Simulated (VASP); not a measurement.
Ta2SiO3:

```xyz
6
Lattice="2.3197 1.3393 4.4858 -2.3197 1.3393 4.4858 0.0000 -2.6786 4.4858" Properties=species:S:1:pos:R:3 pbc="T T T"
Ta    0.0000    0.0000   10.8014
Ta    0.0000    0.0000    2.6560
Si    0.0000    0.0000    6.7287
O     0.0000    1.3393    4.4858
O    -1.1599   -0.6696    4.4858
O     1.1599   -0.6696    4.4858
```

The cell was generated, and may not be a known phase.

```yaml
Program: VASP 6.6.1
Task: relaxation of cell and atoms
Functional: PBE
Potentials_or_basis: VASP PAW PBE potentials, release 64 (Ta_pv, Si, O)
Cutoff: 600 eV
k_mesh: 3 × 3 × 3
Occupations: gaussian, width 0.15 eV
Spin: no spin polarisation
```

At the start: pressure -7.7 GPa; volume 13.94 Å³/atom.

Q: Where does the relaxation end?

A: Over 17 steps the energy falls by 962.9 meV/atom and the volume is 15.87 Å³/atom (+13.9 %); space group R-3m (No. 166, to 0.1 Å) before and after.

The path:
| step | energy change (eV) | largest force (eV/Å) | pressure (GPa) | volume (Å³) |
| --- | --- | --- | --- | --- |
| 1 | 0.0000 | 6.4605 | -7.71 | 83.62 |
| 2 | -3.6492 | 1.8317 | 32.81 | 74.74 |
| 3 | -4.0729 | 2.2636 | 15.62 | 76.61 |
| 4 | -4.0762 | 1.9109 | 17.32 | 76.39 |
| 5 | -4.9827 | 0.0146 | 2.10 | 89.94 |
| 6 | -4.9830 | 0.0612 | 2.34 | 89.58 |
| 7 | -5.3815 | 2.2840 | -7.58 | 95.11 |
| 8 | -5.3858 | 2.4854 | -8.39 | 95.64 |
| 9 | -5.6557 | 1.6401 | -4.82 | 95.04 |
| 10 | -5.7637 | 0.6826 | -1.00 | 94.45 |
| 11 | -5.7706 | 0.3125 | 0.48 | 94.23 |
| 12 | -5.7706 | 0.3674 | 0.26 | 94.26 |
| 13 | -5.7749 | 0.1233 | 0.65 | 94.39 |
| 14 | -5.7754 | 0.0037 | 0.87 | 94.46 |
| 15 | -5.7769 | 0.0838 | 0.19 | 94.93 |
| 16 | -5.7770 | 0.1191 | -0.07 | 95.12 |
| 17 | -5.7776 | 0.0589 | -0.01 | 95.24 |

Final structure:
```
Ta Si O
1.0
     2.44265    1.41027    4.60781
    -2.44265    1.41027    4.60781
     0.00000   -2.82053    4.60781
Ta Si O
2 1 3
Direct
  0.75905 0.75905 0.75905
  0.24095 0.24095 0.24095
  0.50000 0.50000 0.50000
  0.50000 0.50000 0.00000
  0.00000 0.50000 0.50000
  0.50000 0.00000 0.50000
```

Caveat: the k points lie up to 0.52 Å⁻¹ apart in the final cell, too coarse for converged energies and pressures of a metal; the relaxation stopped at a loose force limit of 0.08 eV/Å, so its end isn't a converged minimum.

The PBE cell relaxation behind this (6 atoms in its input) took 9.3 min (wall time) on one MPI rank of Intel Xeon (Emerald Rapids). Launch command: `mpirun -np 1 vasp_std > vasp.out`. The host was shared with other jobs, which can slow a run.
